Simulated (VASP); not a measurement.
# Ga3AsP2 (P3m1) in VASP: single point with r2SCAN

Aim: the single point of Ga3AsP2 with r2SCAN.

Program: VASP 6.6.1. These are calculated values, not measurements. Logs are shortened: lines on timing, memory, paths and dates and some standing lists are left out, and cuts for length are marked.

**1. The cell of the first run**

It takes space group P3m1 (No. 156, trigonal). The conventional cell has a = 3.906 Å, b = 3.906 Å, c = 9.562 Å, α = 90.00°, β = 90.00°, γ = 120.00°. P (site symmetry 3m) has 4 Ga at 2.36 to 2.38 Å within 3.1 Å. P (site symmetry 3m) has 4 Ga at 2.36 to 2.38 Å within 3.1 Å. Within 3.2 Å of As (site symmetry 3m) lie 4 Ga at 2.41 to 2.45 Å. Ga (site symmetry 3m) has 4 P at 2.36 to 2.38 Å within 3.1 Å. Within 3.1 Å of Ga (site symmetry 3m) lie 3 P at 2.38 Å and 1 As at 2.45 Å. Ga (site symmetry 3m) has 1 P at 2.36 Å and 3 As at 2.41 Å within 3.1 Å.

**2. Single point, r2SCAN**

Contents of POSCAR:

```
Ga3AsP2
1.0
    3.9059637242      0.0000000000      0.0000000000
   -1.9529818621      3.3826638115      0.0000000000
    0.0000000000      0.0000000000      9.5621795860
P As Ga
2 1 3
Direct
    0.0000000000      0.0000000000      0.0030602822
    0.3333333333      0.6666666667      0.3305233902
    0.6666666667      0.3333333333      0.6663422599
    0.3333333333      0.6666666667      0.0832499794
    0.6666666667      0.3333333333      0.4103402512
    0.0000000000      0.0000000000      0.7564838371
```

Contents of INCAR.step1:

```
  ALGO = Normal
  EDIFF = 1E-4
  ENCUT = 520
  GGA = PE
  ISMEAR = 0
  LASPH = T
  LCHARG = F
  LREAL = F
  LWAVE = T
  NBANDS = 36
  NELM = 60
  PREC = Accurate
  SIGMA = 0.01
```

Contents of INCAR.step2:

```
  ALGO = Normal
  EDIFF = 1E-7
  ENCUT = 520
  ISIF = 2
  ISMEAR = 0
  ISTART = 1
  LASPH = T
  LCHARG = F
  LMIXTAU = T
  LREAL = F
  LWAVE = F
  METAGGA = R2SCAN
  NBANDS = 36
  NELM = 60
  PREC = Accurate
  SIGMA = 0.01
```

Contents of KPOINTS:

```
k-points
0
Gamma
  12 12 4
```

Potentials or basis: VASP PAW PBE potentials, release 64 (P, As, Ga_d).

Launch:

```bash
cat potpaw_PBE.64/P/POTCAR potpaw_PBE.64/As/POTCAR potpaw_PBE.64/Ga_d/POTCAR > POTCAR
cp INCAR.step1 INCAR
mpirun -np 1 vasp_std > vasp.out
cp INCAR.step2 INCAR
mpirun -np 1 vasp_std > vasp.out
```

OUTCAR:

```text
EDIFF = 1E-7
   ENCUT = 520
   ISIF = 2
   ISMEAR = 0
   ISTART = 1
   LASPH = T
   LREAL = F
   METAGGA = R2SCAN
   NELM = 60
   PREC = Accurate

 ion  position               nearest neighbor table
   1  0.000  0.000  0.003-   6 2.36   4 2.38   4 2.38   4 2.38
   2  0.333  0.667  0.331-   4 2.36   5 2.38   5 2.38   5 2.38
   3  0.667  0.333  0.666-   6 2.41   6 2.41   6 2.41   5 2.45
   4  0.333  0.667  0.083-   2 2.36   1 2.38   1 2.38   1 2.38
   5  0.667  0.333  0.410-   2 2.38   2 2.38   2 2.38   3 2.45
   6  0.000  0.000  0.756-   1 2.36   3 2.41   3 2.41   3 2.41

  LATTYP: Found a hexagonal cell.
 ALAT       =     3.9059637242
 C/A-ratio  =     2.4480973868

  Lattice vectors:

 A1 = (   3.9059637242,   0.0000000000,   0.0000000000)
 A2 = (  -1.9529818621,   3.3826638115,   0.0000000000)
 A3 = (   0.0000000000,   0.0000000000,   9.5621795860)

Analysis of symmetry for initial positions (statically):
=====================================================================
 Subroutine PRICEL returns:
 Original cell was already a primitive cell.

 Routine SETGRP: Setting up the symmetry group for a
 hexagonal supercell.

 Subroutine GETGRP returns: Found  6 space group operations
 (whereof  6 operations were pure point group operations)
 out of a pool of 24 trial point group operations.

The static configuration has the point symmetry C_3v.

Analysis of symmetry for dynamics (positions and initial velocities):
=====================================================================
 Subroutine PRICEL returns:
 Original cell was already a primitive cell.

 Routine SETGRP: Setting up the symmetry group for a
 hexagonal supercell.

 Subroutine GETGRP returns: Found  6 space group operations
 (whereof  6 operations were pure point group operations)
 out of a pool of 24 trial point group operations.

The dynamic configuration has the point symmetry C_3v.

 Subroutine INISYM returns: Found  6 space group operations
 (whereof  6 operations are pure point group operations),
 and found     1 'primitive' translations

----------------------------------------------------------------------------------------

                                     Primitive cell

  volume of cell :     126.3409

  direct lattice vectors                    reciprocal lattice vectors
     3.905963724  0.000000000  0.000000000     0.256018763  0.147812502  0.000000000
    -1.952981862  3.382663812  0.000000000     0.000000000  0.295625003  0.000000000
     0.000000000  0.000000000  9.562179586     0.000000000  0.000000000  0.104578668

  length of vectors
     3.905963724  3.905963724  9.562179586     0.295625003  0.295625003  0.104578668

  position of ions in fractional coordinates (direct lattice)
     0.000000000  0.000000000  0.003060282
     0.333333333  0.666666667  0.330523390
     0.666666667  0.333333333  0.666342260
     0.333333333  0.666666667  0.083249979
     0.666666667  0.333333333  0.410340251
     0.000000000  0.000000000  0.756483837

  ion indices of the primitive-cell ions
   primitive index   ion index
                 1           1
                 2           2
                 3           3
                 4           4
                 5           5
                 6           6

----------------------------------------------------------------------------------------

 KPOINTS: k-points

Automatic generation of k-mesh.
 Grid dimensions read from file:
 generate k-points for:   12   12    4

 Generating k-lattice:

  Cartesian coordinates                     Fractional coordinates (reciprocal lattice)
     0.021334897  0.012317708  0.000000000     0.083333333  0.000000000  0.000000000
     0.000000000  0.024635417  0.000000000     0.000000000  0.083333333  0.000000000
     0.000000000  0.000000000  0.026144667     0.000000000  0.000000000  0.250000000

  Length of vectors
     0.024635417  0.024635417  0.026144667

  Shift w.r.t. Gamma in fractional coordinates (k-lattice)
     0.000000000  0.000000000  0.000000000

 Subroutine IBZKPT returns following result:
 ===========================================

 Found     69 irreducible k-points:

 Following reciprocal coordinates:
            Coordinates               Weight
  0.000000  0.000000  0.000000      1.000000
  0.083333  0.000000  0.000000      6.000000
  0.166667  0.000000  0.000000      6.000000
  0.250000  0.000000  0.000000      6.000000
  0.333333  0.000000  0.000000      6.000000
  0.416667  0.000000  0.000000      6.000000
[... 16 lines left out ...]
  0.166667  0.000000  0.250000      6.000000
  0.000000  0.166667  0.250000      6.000000
 [... further k-points ...]
   k-points           NKPTS =     69   k-points in BZ     NKDIM =     69   number of bands    NBANDS=     36
   number of dos      NEDOS =    301   number of ions     NIONS =      6
   total plane-waves  NPLWV =  64800
   dimension x,y,z NGX =    30 NGY =   30 NGZ =   72
   dimension x,y,z NGXF=    60 NGYF=   60 NGZF=  144
   ions per type =               2   1   3
   NGX,Y,Z   is equivalent  to a cutoff of  12.77, 12.77, 12.52 a.u.
   NGXF,Y,Z  is equivalent  to a cutoff of  25.54, 25.54, 25.04 a.u.
 SYSTEM =  unknown system
   PREC   = accura    normal or accurate (medium, high low for compatibility)
   ISTART =      1    job   : 0-new  1-cont  2-samecut
   ICHARG =      0    charge: 1-file 2-atom 10-const
   ISPIN  =      1    spin polarized calculation?
   LNONCOLLINEAR =      F non collinear calculations
   LSORBIT =      F    spin-orbit coupling
   LASPH  =      T    aspherical Exc in radial PAW
   ENCUT  =  520.0 eV  38.22 Ry    6.18 a.u.   7.26  7.26 17.78*2*pi/ulx,y,z
   NELM   =     60;   NELMIN=  2; NELMDL=  0     # of ELM steps
   EDIFF  = 0.1E-06   stopping-criterion for ELM
   LREAL  =      F    real-space projection
   EDIFFG = 0.1E-05   stopping-criterion for IOM
   NSW    =      0    number of steps for IOM
   IBRION =     -1    ionic relax: 0-MD 1-quasi-New 2-CG
   NFREE  =      0    steps in history (QN), initial steepest desc. (CG)
   ISIF   =      2    stress and relaxation
   ISYM   =      2    0-nonsym 1-usesym 2-fastsym
   POTIM  = 0.5000    time-step for ionic-motion
   TEBEG  =    0.0;   TEEND  =   0.0 temperature during run
   PSTRESS=    0.0 pullay stress
   NELECT =      54.0000    total number of electrons
   NUPDOWN=      -1.0000    fix difference up-down
   EMIN   =  10.00;   EMAX   =-10.00  energy-range for DOS
   EFERMI =   0.00;   METHOD = LEGACY
   ISMEAR =     0;   SIGMA  =   0.01  broadening in eV -4-tet -1-fermi 0-gaus
   EFERMI_NEDOS =   21; number of points for ismear=-14 and -15
   IALGO  =     38    algorithm
   IMIX   =      4    mixing-type and parameters
     AMIX     =   0.40;   BMIX     =  1.00
     AMIX_MAG =   1.60;   BMIX_MAG =  1.00
  volume/ion in A,a.u.               =      21.06       142.10
  Fermi-wavevector in a.u.,A,eV,Ry     =   1.233175  2.330363 20.690665  1.520721
  Thomas-Fermi vector in A             =   2.367916
   LORBIT       =      0    0 simple, 1 ext, 2 COOP (PROOUT), +10 PAW based schemes
   METAGGA = R2SCAN    functional components
   LHFCALC =     F    Hartree Fock is set to
   AEXX    =    0.0000 exact exchange contribution
   IVDW    =     0    specifies the selected vdW correction
   LEPSILON=     F    determine dielectric tensor
   LRPA    =     F    only Hartree local field effects (RPA)
 non-spin polarized calculation
 Gauss-broadening in eV      SIGMA  =   0.01
  energy-cutoff  :      520.00
  volume of cell :      126.34
 maximum number of plane-waves:      3456
 NGX is ok and might be reduce to    30
   NGX = 15   NGY = 15   NGZ = 35

 number of electron      54.0000027 magnetization

 Free energy of the ion-electron system (eV)
  ---------------------------------------------------
  ext. energy  EPLUGINS =         0.00000000
  ---------------------------------------------------
  free energy    TOTEN  =       -69.93308593 eV

  energy without entropy =      -69.93308593  energy(sigma->0) =      -69.93308593

 E-fermi :   4.3291     XC(G=0): -10.4387

 val. band max:        4.2789327051   @ k =   0.0000   0.0000   0.0000
 cond. band min:       5.9027660442   @ k =   0.0000   0.0000   0.5000
 fundamental gap:      1.6238333391
 Fermi energy:         4.3290746805

 k-point     1 :       0.0000    0.0000    0.0000
  band No.  band energies     occupation
      1     -11.0326      2.00000
      2     -10.9894      2.00000
      3     -10.9583      2.00000
      4     -10.9583      2.00000
      5     -10.9317      2.00000
      6     -10.9317      2.00000
[... 28 lines left out ...]
     35       9.0867      0.00000
     36       9.5163      0.00000

 k-point     2 :       0.0833    0.0000    0.0000
  band No.  band energies     occupation
      1     -11.0343      2.00000
      2     -10.9909      2.00000
      3     -10.9608      2.00000
      4     -10.9560      2.00000
      5     -10.9322      2.00000
      6     -10.9291      2.00000
[... 28 lines left out ...]
     35       9.2397      0.00000
     36       9.4514      0.00000

 k-point     3 :       0.1667    0.0000    0.0000
  band No.  band energies     occupation
      1     -11.0400      2.00000
      2     -10.9959      2.00000
      3     -10.9685      2.00000
      4     -10.9500      2.00000
      5     -10.9302      2.00000
      6     -10.9223      2.00000
[... 28 lines left out ...]
     35       9.6624      0.00000
     36       9.7459      0.00000
[... 742 lines left out ...]
 k-point    23 :       0.1667    0.0000    0.2500
  band No.  band energies     occupation
      1     -11.0410      2.00000
      2     -10.9932      2.00000
      3     -10.9701      2.00000
      4     -10.9496      2.00000
      5     -10.9302      2.00000
      6     -10.9225      2.00000
[... 28 lines left out ...]
     35       9.6972      0.00000
     36       9.8139      0.00000

 k-point    24 :       0.0000    0.1667    0.2500
  band No.  band energies     occupation
      1     -11.0405      2.00000
      2     -10.9948      2.00000
      3     -10.9689      2.00000
      4     -10.9500      2.00000
      5     -10.9302      2.00000
      6     -10.9222      2.00000
[... 28 lines left out ...]
     35       9.6676      0.00000
     36       9.9647      0.00000

 [... further k-points ...]

------------------------ aborting loop because EDIFF is reached ----------------------------------------

  FORCE on cell =-STRESS in cart. coord.  units (eV):
  Direction    XX          YY          ZZ          XY          YZ          ZX
  --------------------------------------------------------------------------------------
  -------------------------------------------------------------------------------------
  Total       -0.0444846     -0.0444846      0.0675711      0.0000000     -0.0000000      0.0000000
  in kB       -0.5641269     -0.5641269      0.8568946      0.0000000     -0.0000000      0.0000000
  external PRESSURE =      -0.0904530 kB  Pullay stress =       0.0000000 kB

 VOLUME and BASIS-vectors are now :
 -----------------------------------------------------------------------------
  energy-cutoff  :      520.00
  volume of cell :      126.34
      direct lattice vectors                 reciprocal lattice vectors
     3.905963724  0.000000000  0.000000000     0.256018763  0.147812502  0.000000000
    -1.952981862  3.382663812  0.000000000     0.000000000  0.295625003  0.000000000
     0.000000000  0.000000000  9.562179586     0.000000000  0.000000000  0.104578668

 POSITION                                       TOTAL-FORCE (eV/Angst)
 -----------------------------------------------------------------------------------
      0.00000      0.00000      0.02926        -0.000000      0.000000      0.002428
     -0.00000      2.25511      3.16052        -0.000000      0.000000     -0.001836
      1.95298      1.12755      6.37168        -0.000000      0.000000     -0.002865
     -0.00000      2.25511      0.79605         0.000000      0.000000      0.001698
      1.95298      1.12755      3.92375         0.000000      0.000000     -0.016866
      0.00000      0.00000      7.23363        -0.000000     -0.000000      0.017440
 -----------------------------------------------------------------------------------
    total drift:                               -0.000034      0.000021     -0.007038

  FREE ENERGIE OF THE ION-ELECTRON SYSTEM (eV)
  ---------------------------------------------------
  free  energy   TOTEN  =       -69.9330859271 eV

  energy  without entropy=      -69.9330859271  energy(sigma->0) =      -69.93308593
```

Wall time 11 min (1 thread of Intel Xeon 6975P-C (Granite Rapids), shared host); peak memory 0.45 GiB.

What came out:

```
Free energy            : -69.9331 eV
Pressure               : 0.0 GPa
Largest force          : 0.017 eV/Å
Band gap on the k mesh : 1.62 eV (least direct gap 1.70 eV)
```

Forces on the atoms (eV/Å):
```
P    0.000  0.000  0.002
P    0.000  0.000 -0.002
As   0.000  0.000 -0.003
Ga   0.000  0.000  0.002
Ga   0.000  0.000 -0.017
Ga   0.000  0.000  0.017
```

Stress tensor (GPa, compression positive):
```
-0.06  0.00  0.00
 0.00 -0.06  0.00
 0.00  0.00  0.09
```

Caveat: the PAW data sets were made with another functional, which shifts forces and pressure a little. A k mesh can miss the band edges.
